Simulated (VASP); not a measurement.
Input of a VASP 6.6.1 run:

Contents of INCAR:

```
SYSTEM = SiO2
PREC = Accurate
ENCUT = 600
EDIFF = 1E-6
ISMEAR = 0
SIGMA = 0.02
LREAL = .FALSE.
LASPH = .TRUE.
NELM = 120
ALGO = Normal
ISIF = 2
LWAVE = .FALSE.
LCHARG = .FALSE.
GGA = CA
NBANDS = 34
GGA_COMPAT = .FALSE.
```

Contents of KPOINTS:

```
Automatic mesh
0
G
  6 6 4
  0 0 0
```

File POSCAR:

```
SiO2
1.0
    4.9201418461      0.0000000000      0.0000000000
   -2.4600709231      4.2609678289      0.0000000000
    0.0000000000      0.0000000000      5.4163120527
Si O
3 6
Direct
    0.5300387410      0.0000000000      0.3333333333
    0.0000000000      0.5300387410      0.6666666667
    0.4699612590      0.4699612590      0.0000000000
    0.4135096963      0.1460942584      0.1191748188
    0.8539057416      0.2674154379      0.4525081521
    0.7325845621      0.5864903037      0.7858414855
    0.1460942584      0.4135096963      0.8808251812
    0.2674154379      0.8539057416      0.5474918479
    0.5864903037      0.7325845621      0.2141585145
```

Potentials or basis: VASP PAW LDA potentials, release 64 (Si, O).

Run with:

```bash
$ cat potpaw_LDA.64/Si/POTCAR potpaw_LDA.64/O/POTCAR > POTCAR
$ mpirun -np 1 vasp_std > vasp.out
```

(1) What does it give for the band gap on the k mesh?

(2) What does it give for the pressure?

(3) Predict the largest force.

## Answers

(1) 5.73 eV (least direct gap 6.06 eV).

(2) -0.8 GPa.

(3) 0.017 eV/Å.

Caveat: the cell differs from its parent crystal (strained cell).

The LDA single point behind this (9 atoms in its input) took 1.8 min of wall time on one MPI rank of Intel Xeon 8481C. The host was shared with other jobs, which can slow a run.
